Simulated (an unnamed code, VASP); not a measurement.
# One calculation of AlP, two programs

```
Al P
1.0
     0.00000    2.67930    2.67930
     2.67930    0.00000    2.67930
     2.67930    2.67930    0.00000
Al P
1 1
Cartesian
  0.0000 0.0000 0.0000
  4.0189 4.0189 4.0189
```

Change from the starting cell: volume scaled by 0.95.

Alike in both runs: task single point; functional PBE; k mesh 12 × 12 × 12; occupations fermi-dirac, width 0.03 eV; no spin polarisation.

|  | VASP | unnamed code |
| --- | --- | --- |
| version | VASP 6.6.1 | unnamed code |
| potentials or method | VASP PAW PBE potentials, release 64 (Al, P), cutoff 500 eV | all-electron LAPW, scalar-relativistic |

The unnamed code gave:

```
gap on the k mesh at the Fermi level (eV) : 1.46
pressure (GPa)                            : 8.0
```

What did VASP give for the same quantities?

gap on the k mesh at the Fermi level (eV): 1.46; pressure (GPa): 7.9.

The unnamed code ran all-electron here, and VASP with PAW potentials.
